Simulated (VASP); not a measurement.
# NiO (rocksalt type) (Fm-3m) in VASP: single point with PBE

Aim: the single point of NiO (rocksalt type) with PBE.

All numbers are computed with VASP 6.6.1; they aren't measurements. Logs are shortened: lines on timing, memory, paths and dates and some standing lists are left out, and cuts for length are marked.

## (1) The cell of the first run

It takes space group Fm-3m (No. 225, cubic). Conventional cell: a = 4.217 Å, b = 4.217 Å, c = 4.217 Å, α = 90.00°, β = 90.00°, γ = 90.00°. Ni (site symmetry m-3m) has 6 O at 2.11 Å within 2.8 Å. Within 2.8 Å of O (site symmetry m-3m) lie 6 Ni at 2.11 Å.

## (2) Single point, PBE, non-collinear spin, typed start, spin-orbit coupling

INCAR

```
SYSTEM = NiO
ALGO = Normal
EDIFF = 1E-6
ENCUT = 520
GGA = PE
GGA_COMPAT = .FALSE.
ISIF = 2
ISMEAR = -1
LASPH = .TRUE.
LCHARG = .TRUE.
LMAXMIX = 4
LORBIT = 11
LORBMOM = .TRUE.
LREAL = .FALSE.
LSORBIT = .TRUE.
LVHAR = .TRUE.
LWAVE = .FALSE.
MAGMOM = 0 0 1.5 0 0 0
NBANDS = 28
NELM = 150
PREC = Accurate
SIGMA = 0.03
```

KPOINTS

```
k-points
0
G
  16 16 16
  0 0 0
```

POSCAR

```
NiO
1.0
    0.0000000000      2.1084809203      2.1084809203
    2.1084809203      0.0000000000      2.1084809203
    2.1084809203      2.1084809203      0.0000000000
Ni O
1 1
Direct
    0.0000000000      0.0000000000      0.0000000000
    0.5000000000      0.5000000000      0.5000000000
```

Potentials or basis: VASP PAW PBE potentials, release 64 (Ni, O).

On the command line:

```bash
> cat potpaw_PBE.64/Ni/POTCAR potpaw_PBE.64/O/POTCAR > POTCAR
> mpirun -np 1 vasp_ncl > vasp.out
```

OUTCAR:

```text
SYSTEM = NiO
   EDIFF = 1E-6
   ENCUT = 520
   GGA = PE
   ISIF = 2
   ISMEAR = -1
   LASPH = .TRUE.
   LORBIT = 11
   LREAL = .FALSE.
   LSORBIT = .TRUE.
   NELM = 150
   PREC = Accurate

 ion  position               nearest neighbor table
   1  0.000  0.000  0.000-   2 2.11   2 2.11   2 2.11   2 2.11   2 2.11   2 2.11
   2  0.500  0.500  0.500-   1 2.11   1 2.11   1 2.11   1 2.11   1 2.11   1 2.11

  LATTYP: Found a face centered cubic cell.
 ALAT       =     4.2169618406

  Lattice vectors:

 A1 = (   0.0000000000,   2.1084809203,   2.1084809203)
 A2 = (   2.1084809203,   0.0000000000,   2.1084809203)
 A3 = (   2.1084809203,   2.1084809203,   0.0000000000)

Analysis of symmetry for initial positions (statically):
=====================================================================
 Subroutine PRICEL returns:
 Original cell was already a primitive cell.

 Routine SETGRP: Setting up the symmetry group for a
 face centered cubic supercell.

 Subroutine GETGRP returns: Found 48 space group operations
 (whereof 48 operations were pure point group operations)
 out of a pool of 48 trial point group operations.

The static configuration has the point symmetry O_h .

Analysis of symmetry for dynamics (positions and initial velocities):
=====================================================================
 Subroutine PRICEL returns:
 Original cell was already a primitive cell.

 Routine SETGRP: Setting up the symmetry group for a
 face centered cubic supercell.

 Subroutine GETGRP returns: Found 48 space group operations
 (whereof 48 operations were pure point group operations)
 out of a pool of 48 trial point group operations.

The dynamic configuration has the point symmetry O_h .

Analysis of structural, dynamic, and magnetic symmetry:
=====================================================================
 Subroutine PRICEL returns:
 Original cell was already a primitive cell.

 Routine SETGRP: Setting up the symmetry group for a
 face centered cubic supercell.

 Subroutine GETGRP returns: Found  8 space group operations
 (whereof  8 operations were pure point group operations)
 out of a pool of 48 trial point group operations.

The overall configuration has the point symmetry C_4h.

 Subroutine INISYM returns: Found  8 space group operations
 (whereof  8 operations are pure point group operations),
 and found     1 'primitive' translations

----------------------------------------------------------------------------------------

                                     Primitive cell

  volume of cell :      18.7473

  direct lattice vectors                    reciprocal lattice vectors
     0.000000000  2.108480920  2.108480920    -0.237137550  0.237137550  0.237137550
     2.108480920  0.000000000  2.108480920     0.237137550 -0.237137550  0.237137550
     2.108480920  2.108480920  0.000000000     0.237137550  0.237137550 -0.237137550

  length of vectors
     2.981842313  2.981842313  2.981842313     0.410734285  0.410734285  0.410734285

  position of ions in fractional coordinates (direct lattice)
     0.000000000  0.000000000  0.000000000
     0.500000000  0.500000000  0.500000000

  ion indices of the primitive-cell ions
   primitive index   ion index
                 1           1
                 2           2

----------------------------------------------------------------------------------------

 KPOINTS: k-points

Automatic generation of k-mesh.
 Grid dimensions read from file:
 generate k-points for:   16   16   16

 Generating k-lattice:

  Cartesian coordinates                     Fractional coordinates (reciprocal lattice)
    -0.014821097  0.014821097  0.014821097     0.062500000  0.000000000  0.000000000
     0.014821097 -0.014821097  0.014821097     0.000000000  0.062500000  0.000000000
     0.014821097  0.014821097 -0.014821097     0.000000000  0.000000000  0.062500000

  Length of vectors
     0.025670893  0.025670893  0.025670893

  Shift w.r.t. Gamma in fractional coordinates (k-lattice)
     0.000000000  0.000000000  0.000000000

 Subroutine IBZKPT returns following result:
 ===========================================

 Found    554 irreducible k-points:

 Following reciprocal coordinates:
            Coordinates               Weight
  0.000000  0.000000  0.000000      1.000000
  0.062500  0.000000  0.000000      8.000000
[... 42 lines left out ...]
   LREAL  =      F    real-space projection
   EDIFFG = 0.1E-04   stopping-criterion for IOM
   NSW    =      0    number of steps for IOM
   IBRION =     -1    ionic relax: 0-MD 1-quasi-New 2-CG
   NFREE  =      0    steps in history (QN), initial steepest desc. (CG)
   ISIF   =      2    stress and relaxation
   ISYM   =      2    0-nonsym 1-usesym 2-fastsym
   POTIM  = 0.5000    time-step for ionic-motion
   TEBEG  =    0.0;   TEEND  =   0.0 temperature during run
   PSTRESS=    0.0 pullay stress
   NELECT =      16.0000    total number of electrons
   NUPDOWN=      -1.0000    fix difference up-down
   EMIN   =  10.00;   EMAX   =-10.00  energy-range for DOS
   EFERMI =   0.00;   METHOD = LEGACY
   ISMEAR =    -1;   SIGMA  =   0.03  broadening in eV -4-tet -1-fermi 0-gaus
   EFERMI_NEDOS =   21; number of points for ismear=-14 and -15
   IALGO  =     38    algorithm
   IMIX   =      4    mixing-type and parameters
     AMIX     =   0.40;   BMIX     =  1.00
     AMIX_MAG =   1.60;   BMIX_MAG =  1.00
  volume/ion in A,a.u.               =       9.37        63.26
  Fermi-wavevector in a.u.,A,eV,Ry     =   1.552870  2.934499 32.809168  2.411406
  Thomas-Fermi vector in A             =   2.657183
   LORBIT       =     11    0 simple, 1 ext, 2 COOP (PROOUT), +10 PAW based schemes
   GGA     = PE    functional components
   LHFCALC =     F    Hartree Fock is set to
   AEXX    =    0.0000 exact exchange contribution
   IVDW    =     0    specifies the selected vdW correction
   LEPSILON=     F    determine dielectric tensor
   LRPA    =     F    only Hartree local field effects (RPA)
  energy-cutoff  :      520.00
  volume of cell :       18.75
 maximum number of plane-waves:      1062
 NGX is ok and might be reduce to    24
   NGX = 11   NGY = 11   NGZ = 11

 number of electron      16.0000014 magnetization      -0.0000000     -0.0000000      1.7650393

 number of electron      16.0000014 magnetization       0.0000000     -0.0000000      1.7664693

 number of electron      16.0000014 magnetization       0.0000000      0.0000000      1.7685745

 Free energy of the ion-electron system (eV)
  ---------------------------------------------------
  ext. energy  EPLUGINS =         0.00000000
  ---------------------------------------------------
  free energy    TOTEN  =       -11.49272528 eV

  energy without entropy =      -11.48917465  energy(sigma->0) =      -11.49094996

 E-fermi :   7.4807     XC(G=0): -12.5111

 val. band max:        7.4674495818   @ k =   0.0625   0.2500   0.1250
 cond. band min:       7.4824425219   @ k =   0.1250   0.0625   0.4375
 fundamental gap:      0.0149929402
 Fermi energy:         7.4807306494

 k-point     1 :       0.0000    0.0000    0.0000
  band No.  band energies     occupation
      1     -12.6145      1.00000
      2     -12.1680      1.00000
      3       4.3537      1.00000
      4       4.3627      1.00000
      5       4.5907      1.00000
      6       4.6069      1.00000
[... 733 lines left out ...]
     27      28.2520      0.00000
     28      28.5664      0.00000

 [... further k-points ...]

------------------------ aborting loop because EDIFF is reached ----------------------------------------

  FORCE on cell =-STRESS in cart. coord.  units (eV):
  Direction    XX          YY          ZZ          XY          YZ          ZX
  --------------------------------------------------------------------------------------
  -------------------------------------------------------------------------------------
  Total       -0.0570551     -0.0570551     -0.0606467      0.0000020     -0.0000000      0.0000000
  in kB       -4.8760242     -4.8760242     -5.1829730      0.0001711     -0.0000000      0.0000000
  external PRESSURE =      -4.9783405 kB  Pullay stress =       0.0000000 kB

 VOLUME and BASIS-vectors are now :
 -----------------------------------------------------------------------------
  energy-cutoff  :      520.00
  volume of cell :       18.75
      direct lattice vectors                 reciprocal lattice vectors
     0.000000000  2.108480920  2.108480920    -0.237137550  0.237137550  0.237137550
     2.108480920  0.000000000  2.108480920     0.237137550 -0.237137550  0.237137550
     2.108480920  2.108480920  0.000000000     0.237137550  0.237137550 -0.237137550

 POSITION                                       TOTAL-FORCE (eV/Angst)
 -----------------------------------------------------------------------------------
      0.00000      0.00000      0.00000         0.000000     -0.000000     -0.000000
      2.10848      2.10848      2.10848        -0.000000      0.000000      0.000000
 -----------------------------------------------------------------------------------
    total drift:                               -0.000000     -0.000000     -0.000000

  FREE ENERGIE OF THE ION-ELECTRON SYSTEM (eV)
  ---------------------------------------------------
  free  energy   TOTEN  =       -11.4927252757 eV

  energy  without entropy=      -11.4891746518  energy(sigma->0) =      -11.49094996

 orbital moment (x)

 # of ion     p       d       tot
 ----------------------------------------
  1         0.000   0.000   0.000
  2         0.000   0.000   0.000
 ----------------------------------------
            0.000   0.000   0.000

 orbital moment (y)

 # of ion     p       d       tot
 ----------------------------------------
  1        -0.000   0.000   0.000
  2         0.000   0.000   0.000
 ----------------------------------------
           -0.000   0.000   0.000

 orbital moment (z)

 # of ion     p       d       tot
 ----------------------------------------
  1         0.000   0.138   0.138
  2        -0.003   0.000  -0.003
 ----------------------------------------
           -0.003   0.138   0.136

 Spin-Orbit-Coupling matrix elements

 Ion:    1  E_soc:     -0.0233551
 l=   1
     0.0000000    -0.0001987    -0.0002008
    -0.0001987     0.0000000    -0.0001987
    -0.0002008    -0.0001987     0.0000000
 l=   2
     0.0000000    -0.0001199     0.0000000    -0.0001199    -0.0041986
    -0.0001199     0.0000000    -0.0024501    -0.0001280    -0.0008064
     0.0000000    -0.0024501     0.0000000    -0.0024501     0.0000000
    -0.0001199    -0.0001280    -0.0024501     0.0000000    -0.0008064
    -0.0041986    -0.0008064     0.0000000    -0.0008064     0.0000000
 l=   3
     0.0000000     0.0000000     0.0000000     0.0000000     0.0000000     0.0000000     0.0000000
     0.0000000     0.0000000     0.0000000     0.0000000     0.0000000     0.0000000     0.0000000
     0.0000000     0.0000000     0.0000000     0.0000000     0.0000000     0.0000000     0.0000000
     0.0000000     0.0000000     0.0000000     0.0000000     0.0000000     0.0000000     0.0000000
     0.0000000     0.0000000     0.0000000     0.0000000     0.0000000     0.0000000     0.0000000
     0.0000000     0.0000000     0.0000000     0.0000000     0.0000000     0.0000000     0.0000000
     0.0000000     0.0000000     0.0000000     0.0000000     0.0000000     0.0000000     0.0000000

 Ion:    2  E_soc:      0.0000680
 l=   1
     0.0000000     0.0000102     0.0000136
     0.0000102     0.0000000     0.0000102
     0.0000136     0.0000102     0.0000000
 l=   2
     0.0000000     0.0000000     0.0000000     0.0000000     0.0000000
     0.0000000     0.0000000     0.0000000     0.0000000     0.0000000
     0.0000000     0.0000000     0.0000000     0.0000000     0.0000000
     0.0000000     0.0000000     0.0000000     0.0000000     0.0000000
     0.0000000     0.0000000     0.0000000     0.0000000     0.0000000
 l=   3
     0.0000000     0.0000000     0.0000000     0.0000000     0.0000000     0.0000000     0.0000000
     0.0000000     0.0000000     0.0000000     0.0000000     0.0000000     0.0000000     0.0000000
     0.0000000     0.0000000     0.0000000     0.0000000     0.0000000     0.0000000     0.0000000
     0.0000000     0.0000000     0.0000000     0.0000000     0.0000000     0.0000000     0.0000000
     0.0000000     0.0000000     0.0000000     0.0000000     0.0000000     0.0000000     0.0000000
     0.0000000     0.0000000     0.0000000     0.0000000     0.0000000     0.0000000     0.0000000
     0.0000000     0.0000000     0.0000000     0.0000000     0.0000000     0.0000000     0.0000000

 total charge

# of ion       s       p       d       tot
------------------------------------------
    1        0.323   0.383   8.227   8.933
    2        1.557   3.409   0.000   4.966
--------------------------------------------------
tot          1.880   3.792   8.227  13.899

 magnetization (x)

# of ion       s       p       d       tot
------------------------------------------
    1        0.000   0.000   0.000   0.000
    2        0.000   0.000   0.000   0.000
--------------------------------------------------
tot          0.000   0.000   0.000   0.000

 magnetization (y)

# of ion       s       p       d       tot
------------------------------------------
    1        0.000   0.000   0.000   0.000
    2        0.000   0.000   0.000   0.000
--------------------------------------------------
tot          0.000   0.000   0.000   0.000

 magnetization (z)

# of ion       s       p       d       tot
------------------------------------------
    1        0.011   0.015   1.427   1.452
    2        0.027   0.244   0.000   0.271
--------------------------------------------------
tot          0.038   0.259   1.427   1.724
```

Wall time 18 min (1 thread of Intel Xeon 8259CL, shared host); peak memory 0.53 GiB.

What came out:

| Item | Value |
| --- | --- |
| Free energy | -11.4927 eV |
| Pressure | -0.5 GPa |
| Net moment | 1.77 μB per cell |
| Valence electrons inside the program's atomic spheres | Ni 8.93; O 4.97 |

Moments on the atoms (μB; x, y, z):
```
Ni  0.00 0.00 1.45
O   0.00 0.00 0.27
```

Caveat: a cell with one magnetic atom can't hold antiferromagnetic order, which such compounds often take.
